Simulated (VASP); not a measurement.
# Rb4BaSe3 (P-43m) in VASP: single point with PBE

Aim: the single point of Rb4BaSe3 with PBE.

Everything below comes from runs of VASP 6.6.1. Logs are shortened: lines on timing, memory, paths and dates and some standing lists are left out, and cuts for length are marked.

## 1. The cell of the first run

It takes space group P-43m (No. 215, cubic). Conventional cell: a = 6.928 Å, b = 6.928 Å, c = 6.928 Å, α = 90.00°, β = 90.00°, γ = 90.00°. Rb (site symmetry 3m) has 3 Se at 3.29 Å and 1 Ba at 3.67 Å and 3 Rb at 3.80 Å within 4.3 Å. Within 4.6 Å of Ba (site symmetry -43m) lie 6 Se at 3.46 Å and 4 Rb at 3.67 Å. Within 4.3 Å of Se (site symmetry -42m) lie 4 Rb at 3.29 Å and 2 Ba at 3.46 Å.

The cell was generated, and may not be a known phase.

## 2. Single point, PBE

Contents of INCAR:

```
SYSTEM = Rb4BaSe3
PREC = Accurate ; ENCUT = 500
EDIFF = 1E-6 ; ISMEAR = 0
SIGMA = 0.15 ; LREAL = .False.
LASPH = .True. ; NELM = 120
ALGO = Normal ; ISIF = 2
LWAVE = .False. ; LCHARG = .False.
GGA = PE ; NBANDS = 42
GGA_COMPAT = .False.
```

Contents of KPOINTS:

```
regular mesh
0
Gamma
  2 2 2
  0 0 0
```

Contents of POSCAR:

```
Rb4BaSe3
1.0
    6.9279591608      0.0000000000      0.0000000000
    0.0000000000      6.9279591608      0.0000000000
    0.0000000000      0.0000000000      6.9279591608
Rb Ba Se
4 1 3
Direct
    0.8060040956      0.8060040956      0.8060040956
    0.1939959044      0.1939959044      0.8060040956
    0.1939959044      0.8060040956      0.1939959044
    0.8060040956      0.1939959044      0.1939959044
    0.5000000000      0.5000000000      0.5000000000
    0.0000000000      0.5000000000      0.5000000000
    0.5000000000      0.0000000000      0.5000000000
    0.5000000000      0.5000000000      0.0000000000
```

Potentials or basis: VASP PAW PBE potentials, release 64 (Rb_sv, Ba_sv, Se).

Launch:

```sh
cat potpaw_PBE.64/Rb_sv/POTCAR potpaw_PBE.64/Ba_sv/POTCAR potpaw_PBE.64/Se/POTCAR > POTCAR
mpirun -np 1 vasp_std > vasp.out
```

OUTCAR:

```text
SYSTEM = Rb4BaSe3
   PREC = Accurate
   ENCUT = 500
   EDIFF = 1E-6
   ISMEAR = 0
   LREAL = .False.
   LASPH = .True.
   NELM = 120
   ISIF = 2
   GGA = PE

 ion  position               nearest neighbor table
   1  0.806  0.806  0.806-   6 3.29   7 3.29   8 3.29   5 3.67   3 3.80   4 3.80   2 3.80   3 5.02
                             4 5.02   2 5.02   4 5.02   2 5.02   3 5.02
   2  0.194  0.194  0.806-   6 3.29   7 3.29   8 3.29   5 3.67   3 3.80   4 3.80   1 3.80   3 5.02
                             1 5.02   4 5.02   1 5.02   3 5.02   4 5.02
   3  0.194  0.806  0.194-   6 3.29   7 3.29   8 3.29   5 3.67   2 3.80   4 3.80   1 3.80   2 5.02
                             1 5.02   4 5.02   1 5.02   2 5.02   4 5.02
   4  0.806  0.194  0.194-   6 3.29   7 3.29   8 3.29   5 3.67   2 3.80   3 3.80   1 3.80   2 5.02
                             1 5.02   3 5.02   1 5.02   2 5.02   3 5.02
   5  0.500  0.500  0.500-   6 3.46   7 3.46   8 3.46   8 3.46   7 3.46   6 3.46   3 3.67   4 3.67
                             1 3.67   2 3.67
   6  0.000  0.500  0.500-   1 3.29   2 3.29   3 3.29   4 3.29   5 3.46   5 3.46
   7  0.500  0.000  0.500-   1 3.29   2 3.29   3 3.29   4 3.29   5 3.46   5 3.46
   8  0.500  0.500  0.000-   1 3.29   2 3.29   3 3.29   4 3.29   5 3.46   5 3.46

  LATTYP: Found a simple cubic cell.
 ALAT       =     6.9279591608

  Lattice vectors:

 A1 = (   6.9279591608,   0.0000000000,   0.0000000000)
 A2 = (   0.0000000000,   6.9279591608,   0.0000000000)
 A3 = (   0.0000000000,   0.0000000000,   6.9279591608)

Analysis of symmetry for initial positions (statically):
=====================================================================
 Subroutine PRICEL returns:
 Original cell was already a primitive cell.

 Routine SETGRP: Setting up the symmetry group for a
 simple cubic supercell.

 Subroutine GETGRP returns: Found 24 space group operations
 (whereof 24 operations were pure point group operations)
 out of a pool of 48 trial point group operations.

The static configuration has the point symmetry T_d .

Analysis of symmetry for dynamics (positions and initial velocities):
=====================================================================
 Subroutine PRICEL returns:
 Original cell was already a primitive cell.

 Routine SETGRP: Setting up the symmetry group for a
 simple cubic supercell.

 Subroutine GETGRP returns: Found 24 space group operations
 (whereof 24 operations were pure point group operations)
 out of a pool of 48 trial point group operations.

The dynamic configuration has the point symmetry T_d .

 Subroutine INISYM returns: Found 24 space group operations
 (whereof 24 operations are pure point group operations),
 and found     1 'primitive' translations

----------------------------------------------------------------------------------------

                                     Primitive cell

  volume of cell :     332.5186

  direct lattice vectors                    reciprocal lattice vectors
     6.927959161  0.000000000  0.000000000     0.144342652  0.000000000  0.000000000
     0.000000000  6.927959161  0.000000000     0.000000000  0.144342652  0.000000000
     0.000000000  0.000000000  6.927959161     0.000000000  0.000000000  0.144342652

  length of vectors
     6.927959161  6.927959161  6.927959161     0.144342652  0.144342652  0.144342652

  position of ions in fractional coordinates (direct lattice)
     0.806004096  0.806004096  0.806004096
     0.193995904  0.193995904  0.806004096
     0.193995904  0.806004096  0.193995904
     0.806004096  0.193995904  0.193995904
     0.500000000  0.500000000  0.500000000
     0.000000000  0.500000000  0.500000000
     0.500000000  0.000000000  0.500000000
     0.500000000  0.500000000  0.000000000

  ion indices of the primitive-cell ions
   primitive index   ion index
                 1           1
                 2           2
                 3           3
                 4           4
                 5           5
                 6           6
                 7           7
                 8           8

----------------------------------------------------------------------------------------

 KPOINTS: regular mesh

Automatic generation of k-mesh.
 Grid dimensions read from file:
 generate k-points for:    2    2    2

 Generating k-lattice:

  Cartesian coordinates                     Fractional coordinates (reciprocal lattice)
     0.072171326  0.000000000  0.000000000     0.500000000  0.000000000  0.000000000
     0.000000000  0.072171326  0.000000000     0.000000000  0.500000000  0.000000000
     0.000000000  0.000000000  0.072171326     0.000000000  0.000000000  0.500000000

  Length of vectors
     0.072171326  0.072171326  0.072171326

  Shift w.r.t. Gamma in fractional coordinates (k-lattice)
     0.000000000  0.000000000  0.000000000

 Subroutine IBZKPT returns following result:
 ===========================================

 Found      4 irreducible k-points:

 Following reciprocal coordinates:
            Coordinates               Weight
  0.000000  0.000000  0.000000      1.000000
  0.500000  0.000000  0.000000      3.000000
  0.500000  0.500000  0.000000      3.000000
  0.500000  0.500000  0.500000      1.000000
   k-points           NKPTS =      4   k-points in BZ     NKDIM =      4   number of bands    NBANDS=     42
   number of dos      NEDOS =    301   number of ions     NIONS =      8
   total plane-waves  NPLWV = 157464
   dimension x,y,z NGX =    54 NGY =   54 NGZ =   54
   dimension x,y,z NGXF=   108 NGYF=  108 NGZF=  108
   ions per type =               4   1   3
   NGX,Y,Z   is equivalent  to a cutoff of  12.96, 12.96, 12.96 a.u.
   NGXF,Y,Z  is equivalent  to a cutoff of  25.92, 25.92, 25.92 a.u.
 SYSTEM =  Rb4BaSe3
   PREC   = accura    normal or accurate (medium, high low for compatibility)
   ISTART =      0    job   : 0-new  1-cont  2-samecut
   ICHARG =      2    charge: 1-file 2-atom 10-const
   ISPIN  =      1    spin polarized calculation?
   LNONCOLLINEAR =      F non collinear calculations
   LSORBIT =      F    spin-orbit coupling
   LASPH  =      T    aspherical Exc in radial PAW
   ENCUT  =  500.0 eV  36.75 Ry    6.06 a.u.  12.63 12.63 12.63*2*pi/ulx,y,z
   NELM   =    120;   NELMIN=  2; NELMDL= -5     # of ELM steps
   EDIFF  = 0.1E-05   stopping-criterion for ELM
   LREAL  =      F    real-space projection
   EDIFFG = 0.1E-04   stopping-criterion for IOM
   NSW    =      0    number of steps for IOM
   IBRION =     -1    ionic relax: 0-MD 1-quasi-New 2-CG
   NFREE  =      0    steps in history (QN), initial steepest desc. (CG)
   ISIF   =      2    stress and relaxation
   ISYM   =      2    0-nonsym 1-usesym 2-fastsym
   POTIM  = 0.5000    time-step for ionic-motion
   TEBEG  =    0.0;   TEEND  =   0.0 temperature during run
   PSTRESS=    0.0 pullay stress
   NELECT =      64.0000    total number of electrons
   NUPDOWN=      -1.0000    fix difference up-down
   EMIN   =  10.00;   EMAX   =-10.00  energy-range for DOS
   EFERMI =   0.00;   METHOD = LEGACY
   ISMEAR =     0;   SIGMA  =   0.15  broadening in eV -4-tet -1-fermi 0-gaus
   EFERMI_NEDOS =   21; number of points for ismear=-14 and -15
   IALGO  =     38    algorithm
   IMIX   =      4    mixing-type and parameters
     AMIX     =   0.40;   BMIX     =  1.00
     AMIX_MAG =   1.60;   BMIX_MAG =  1.00
  volume/ion in A,a.u.               =      41.56       280.49
  Fermi-wavevector in a.u.,A,eV,Ry     =   0.945213  1.786193 12.155810  0.893427
  Thomas-Fermi vector in A             =   2.073092
   LORBIT       =      0    0 simple, 1 ext, 2 COOP (PROOUT), +10 PAW based schemes
   GGA     = PE    functional components
   LHFCALC =     F    Hartree Fock is set to
   AEXX    =    0.0000 exact exchange contribution
   IVDW    =     0    specifies the selected vdW correction
   LEPSILON=     F    determine dielectric tensor
   LRPA    =     F    only Hartree local field effects (RPA)
 non-spin polarized calculation
 Gauss-broadening in eV      SIGMA  =   0.15
  energy-cutoff  :      500.00
  volume of cell :      332.52
 maximum number of plane-waves:      8480
 NGX is ok and might be reduce to    54

 number of electron      64.0000005 magnetization

 Free energy of the ion-electron system (eV)
  ---------------------------------------------------
  ext. energy  EPLUGINS =         0.00000000
  ---------------------------------------------------
  free energy    TOTEN  =       -24.20789725 eV

  energy without entropy =      -24.20789724  energy(sigma->0) =      -24.20789724

 E-fermi :   0.9942     XC(G=0):  -7.3880

 val. band max:        0.3204660542   @ k =   0.5000   0.5000   0.5000
 cond. band min:       1.6599285163   @ k =   0.0000   0.0000   0.0000
 fundamental gap:      1.3394624621
 Fermi energy:         0.9941508691

 k-point     1 :       0.0000    0.0000    0.0000
  band No.  band energies     occupation
      1     -26.9515      2.00000
      2     -26.7026      2.00000
      3     -26.6539      2.00000
      4     -26.6539      2.00000
      5     -26.6539      2.00000
      6     -12.2127      2.00000
[... 34 lines left out ...]
     41       4.7364      0.00000
     42       4.9237      0.00000

 k-point     2 :       0.5000    0.0000    0.0000
  band No.  band energies     occupation
      1     -26.9498      2.00000
      2     -26.7099      2.00000
      3     -26.6539      2.00000
      4     -26.6539      2.00000
      5     -26.6483      2.00000
      6     -12.3368      2.00000
[... 34 lines left out ...]
     41       4.6720      0.00000
     42       4.8099      0.00000

 k-point     3 :       0.5000    0.5000    0.0000
  band No.  band energies     occupation
      1     -26.9495      2.00000
      2     -26.7081      2.00000
      3     -26.6556      2.00000
      4     -26.6556      2.00000
      5     -26.6468      2.00000
      6     -12.3090      2.00000
[... 34 lines left out ...]
     41       4.8336      0.00000
     42       4.8336      0.00000

 k-point     4 :       0.5000    0.5000    0.5000
  band No.  band energies     occupation
      1     -26.9506      2.00000
      2     -26.6982      2.00000
      3     -26.6556      2.00000
      4     -26.6556      2.00000
      5     -26.6556      2.00000
      6     -12.3175      2.00000
[... 34 lines left out ...]
     41       5.0869      0.00000
     42       5.0870      0.00000

------------------------ aborting loop because EDIFF is reached ----------------------------------------

  FORCE on cell =-STRESS in cart. coord.  units (eV):
  Direction    XX          YY          ZZ          XY          YZ          ZX
  --------------------------------------------------------------------------------------
  -------------------------------------------------------------------------------------
  Total        1.4777781      1.4777781      1.4777781      0.0000000      0.0000000      0.0000000
  in kB        7.1203913      7.1203913      7.1203913      0.0000000      0.0000000      0.0000000
  external PRESSURE =       7.1203913 kB  Pullay stress =       0.0000000 kB

 VOLUME and BASIS-vectors are now :
 -----------------------------------------------------------------------------
  energy-cutoff  :      500.00
  volume of cell :      332.52
      direct lattice vectors                 reciprocal lattice vectors
     6.927959161  0.000000000  0.000000000     0.144342652  0.000000000  0.000000000
     0.000000000  6.927959161  0.000000000     0.000000000  0.144342652  0.000000000
     0.000000000  0.000000000  6.927959161     0.000000000  0.000000000  0.144342652

 POSITION                                       TOTAL-FORCE (eV/Angst)
 -----------------------------------------------------------------------------------
      5.58396      5.58396      5.58396        -0.004737     -0.004737     -0.004737
      1.34400      1.34400      5.58396         0.004737      0.004737     -0.004737
      1.34400      5.58396      1.34400         0.004737     -0.004737      0.004737
      5.58396      1.34400      1.34400        -0.004737      0.004737      0.004737
      3.46398      3.46398      3.46398         0.000000      0.000000      0.000000
      0.00000      3.46398      3.46398        -0.000000      0.000000      0.000000
      3.46398      0.00000      3.46398        -0.000000      0.000000      0.000000
      3.46398      3.46398      0.00000         0.000000      0.000000      0.000000
 -----------------------------------------------------------------------------------
    total drift:                                0.000000      0.000000      0.000000

  FREE ENERGIE OF THE ION-ELECTRON SYSTEM (eV)
  ---------------------------------------------------
  free  energy   TOTEN  =       -24.2078972450 eV

  energy  without entropy=      -24.2078972449  energy(sigma->0) =      -24.20789724
```

It took 62 s on 1 thread of Intel Xeon 8481C, shared host; peak memory 0.42 GiB.

Results:

```yaml
Free_energy: -24.2079 eV
Pressure: 0.7 GPa
Largest_force: 0.008 eV/Å
Band_gap_on_the_k_mesh: 1.34 eV (least direct gap 1.43 eV)
```

Forces on the atoms (eV/Å):
```
Rb  -0.005 -0.005 -0.005
Rb   0.005  0.005 -0.005
Rb   0.005 -0.005  0.005
Rb  -0.005  0.005  0.005
Ba   0.000  0.000  0.000
Se   0.000  0.000  0.000
Se   0.000  0.000  0.000
Se   0.000  0.000  0.000
```

Caveat: the k points lie up to 0.45 Å⁻¹ apart; spin-orbit coupling is left out, which moves the levels of the heavy elements.
